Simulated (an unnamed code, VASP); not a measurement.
TaN in VASP and in the unnamed code

```
Ta N
1.0
     0.00000    2.17384    2.17384
     2.17384    0.00000    2.17384
     2.17384    2.17384    0.00000
Ta N
1 1
Direct
  0.49566 0.50434 0.50434
  0.05612 0.94388 0.94388
```

Change from the starting cell: mode 4 frozen in at -0.244 Å, equal normal strain along x, y and z +0.0000.

Alike in both runs: task single point; functional LDA; k mesh 18 × 18 × 18; occupations gaussian, width 0.15 eV; no spin polarisation.

|  | VASP | unnamed code |
| --- | --- | --- |
| version | VASP 6.6.1 | unnamed code |
| potentials or method | VASP PAW LDA potentials, release 64 (Ta_sv_GW, N), cutoff 600 eV | scalar-relativistic, plane waves, PAW |
| valence electrons in the cell | 18 | 18 |

|  | VASP | unnamed code | unnamed code less VASP |
| --- | --- | --- | --- |
| gap on the k mesh at the Fermi level (eV) | none | none | - |
| pressure (GPa) | 15.0 | 13.4 | -1.58 |
| traceless stress, the component that is largest in VASP (GPa) | 26.15 | 25.73 | -0.421 |
| rms of the force components (eV/Å) | 2.010 | 1.972 | -0.0380 |

LDA's correlation is that of Perdew and Zunger in VASP and of Perdew and Wang (1992) in the unnamed code. Atom by atom the forces differ by 0.038 eV/Å (rms over components). A gap of «none» marks a metal or a gap that the smearing closes.

Spin-orbit coupling is off throughout.

Cost of the runs:

|  | VASP | unnamed code |
| --- | --- | --- |
| wall time | not given | 11 s |
| run on | 1 core | 1 thread |
| processor | Intel Xeon Platinum 8259CL (Skylake/Cascade Lake) | AMD EPYC 7R43 (Zen 3) |
| launch command | `mpirun -np 1 vasp_std > vasp.out` | `dft run input.yaml --threads 1 --pin off --max-ram 2048MiB --backend cpu --events-out ev --progress --plain --runs-dir out` |

Each time is that of a single run on a shared host, so it is rough. A run may also have computed things that aren't shown. The unnamed code was a development build. These times show the scale of the cost.
